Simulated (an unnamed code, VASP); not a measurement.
# One calculation of La2Ta, two programs

```
La Ta
1.0
     5.40650    0.00000    0.00000
    -2.70325    4.68216    0.00000
     0.00000    0.00000    3.30763
La Ta
2 1
Cartesian
  0.0000 0.0000 1.6538
  0.0000 3.1214 0.0000
  2.7032 1.5607 1.6538
```

Change from the starting cell: species swapped into the In2Bi type (P-6m2, No. 187).

Alike in both runs: task relaxation of cell and atoms; functional PBE; k mesh 12 × 12 × 10; occupations gaussian, width 0.1 eV; no spin polarisation.

```csv
,VASP,unnamed code
version,VASP 6.6.1,unnamed code
potentials or method,"VASP PAW PBE potentials, release 64 (La, Ta_pv)","scalar-relativistic, plane waves, PAW"
plane-wave cutoff (eV),600,420
valence electrons in the cell,33,35
```

VASP gave:

| Property | Result |
| --- | --- |
| gap on the k mesh at the Fermi level, each at its own relaxed structure (eV) | none |
| relaxed volume (Å³/atom) | 28.17 |
| relaxed length of the cell vector where the two differ most in proportion (Å) | 3.404 |

Question: Which values does the unnamed code return?

Answer: gap on the k mesh at the Fermi level, each at its own relaxed structure (eV): none; relaxed volume (Å³/atom): 28.14; relaxed length of the cell vector where the two differ most in proportion (Å): 3.398.

A gap of «none» marks a metal or a gap that the smearing closes. VASP's potentials hold 33 valence electrons a cell and the unnamed code's 35, so a difference there can come from the potentials and not from the codes.

Spin-orbit coupling is off throughout.

How long it took:

|  | VASP | unnamed code |
| --- | --- | --- |
| wall time | not given | 108 s |
| run on | 1 core | 1 thread |
| processor | Intel Xeon 6975P-C (Granite Rapids) | Arm Neoverse V1 |
| launch command | `mpirun -np 1 vasp_std > vasp.out` | `dft run input.yaml --threads 1 --pin off --max-ram 2560MiB --backend cpu --events-out ev --progress --plain --runs-dir out` |

Each time is that of a single run on a host shared with other jobs, which can slow it. The unnamed code's time covers its whole relaxation, of 4 steps. The unnamed code was a development build. These times show the scale of the cost.
